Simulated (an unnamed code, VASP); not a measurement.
**Two plane-wave programs on Tl**

```
Tl
1.0
     5.57190    0.00000    0.00000
    -2.78595    4.82541    0.00000
     0.00000    0.00000    3.42622
Tl
3
Cartesian
  2.7860 4.8254 3.4262
  0.0000 3.2169 1.7131
  2.7860 1.6085 1.7131
```

Alike in both runs: task single point; functional revPBE; k mesh 7 × 7 × 10; occupations fermi-dirac, width 0.1 eV; no spin polarisation.

|  | VASP | unnamed code |
| --- | --- | --- |
| version | VASP 6.6.1 | unnamed code |
| potentials or method | VASP PAW PBE potentials, release 64 (Tl_d) | plane waves (420 eV) with PAW, scalar-relativistic |
| plane-wave cutoff (eV) | 520 | 420 |
| valence electrons in the cell | 39 | 39 |

```csv
,VASP,unnamed code,unnamed code less VASP
pressure (GPa),2.1,2.1,+0.05
```

VASP's potentials were made for PBE, not for revPBE. The functional is the same, so the differences come from potentials, cutoffs and numerics.

Neither program's run includes spin-orbit coupling.

Run times:

- unnamed code: 2.7 s of wall time on 2 threads of an Arm Neoverse V1.

Each run was timed once on a shared host, so it is rough. A run may also have computed things that aren't shown. The unnamed code was a development build. These times show the scale of the cost.
